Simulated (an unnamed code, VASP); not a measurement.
## Two plane-wave programs on NaH

The input POSCAR:

```
NaH
1.0
    0.0000000000      2.3975122873      2.3975122873
    2.4574500944      0.0000000000      2.3975122873
    2.4574500944      2.3975122873      0.0000000000
Na H
1 1
Direct
    0.0000000000      0.0000000000      0.0000000000
    0.5000000000      0.5000000000      0.5000000000
```

INCAR.step1

```
SYSTEM = NaH
PREC     = Accurate       ! precision mode
ENCUT    = 520            ! plane-wave cutoff, eV
EDIFF    = 1E-5           ! SCF threshold, eV
ISMEAR   = 0              ! smearing method
SIGMA    = 0.01           ! smearing width, eV
LREAL    = .False.        ! projectors in reciprocal space
LASPH    = .True.         ! aspherical terms in the spheres
NELM     = 60             ! most SCF steps
ALGO     = Normal         ! electronic algorithm
ISIF     = 2              ! what is computed and relaxed
LWAVE    = .True.         ! write WAVECAR
LCHARG   = .False.        ! write CHGCAR
NBANDS   = 11             ! bands
GGA      = PE             ! functional
```

Contents of INCAR.step2:

```
SYSTEM = NaH
PREC     = Accurate       ! precision mode
ENCUT    = 520            ! plane-wave cutoff, eV
EDIFF    = 1E-6           ! SCF threshold, eV
ISMEAR   = 0              ! smearing method
SIGMA    = 0.01           ! smearing width, eV
LREAL    = .False.        ! projectors in reciprocal space
LASPH    = .True.         ! aspherical terms in the spheres
NELM     = 60             ! most SCF steps
ALGO     = Normal         ! electronic algorithm
ISIF     = 2              ! what is computed and relaxed
LWAVE    = .False.        ! write WAVECAR
LCHARG   = .False.        ! write CHGCAR
GGA      = PE             ! functional
LHFCALC  = .True.         ! exact exchange
HFSCREEN = 0.2079         ! screening, 1/A
PRECFOCK = Normal       
NBANDS   = 11             ! bands
ISTART   = 1
```

Contents of KPOINTS:

```
Automatic mesh
0
Gamma
  6 6 6
  0 0 0
```

Input for the unnamed code:

```yaml
crystal:
  lattice:
    - [0.0, 2.3975122873, 2.3975122873]
    - [2.4574500944, 0.0, 2.3975122873]
    - [2.4574500944, 2.3975122873, 0.0]
  atoms:
    - { symbol: Na, position: [0.0, 0.0, 0.0] }
    - { symbol: H, position: [0.5, 0.5, 0.5] }
kpoints:
  mp_grid: { grid: [6, 6, 6] }
  band_path:
    path:
      - [0.0, 0.0, 0.0]
      - [0.5, 0.0, 0.5]
      - [0.625, 0.25, 0.625]
      - [0.375, 0.375, 0.75]
      - [0.5, 0.5, 0.5]
      - [0.5, 0.25, 0.75]
      - [0.0, 0.0, 0.5]
    npoints: 1
hamiltonian:
  xc: hse06
scf:
  occupations: { method: fixed }
  n_extra_bands: 4
output:
  forces: true
  stress: true
  eigenvalues: true
```

Change from the starting cell: uniaxial_x strain +2.5%.

Alike in both runs: task single point; functional HSE06; k mesh 6 × 6 × 6; no spin polarisation.

```csv
,VASP,unnamed code
version,VASP 6.6.1,unnamed code
potentials or method,"VASP PAW PBE potentials, release 64 (Na_pv, H)","plane waves, PAW"
plane-wave cutoff (eV),520,420
occupations,"gaussian, width 0.01 eV",fixed
valence electrons in the cell,8,10
```

|  | VASP | unnamed code | unnamed code less VASP |
| --- | --- | --- | --- |
| gap on the k mesh at the Fermi level (eV) | 4.81 | 4.82 | +0.005 |
| pressure (GPa) | -0.4 | -0.4 | 0.00 |
| traceless stress, the component that is largest in VASP (GPa) | -0.51 | -0.50 | +0.009 |

VASP's potentials hold 8 valence electrons a cell and the unnamed code's 10, so a difference there can come from the potentials and not from the codes. The unnamed code's warnings: stress exchange threshold loose, stress scf threshold loose.

Cost of the runs:

|  | unnamed code | VASP |
| --- | --- | --- |
| wall time | 9.2 s | not given |
| run on | 4 threads | 1 core |
| processor | Arm Neoverse V1 | Intel Xeon Platinum 8259CL (Skylake/Cascade Lake) |
| launch command | `dft run input.yaml --threads 4 --pin off --max-ram 4608MiB --backend cpu --events-out ev --progress --plain --runs-dir out` | `mpirun -np 1 vasp_std > vasp.out` |

Each time is that of a single run on a shared host, so it is rough. A time includes anything else that the run computed. The unnamed code was a development build.
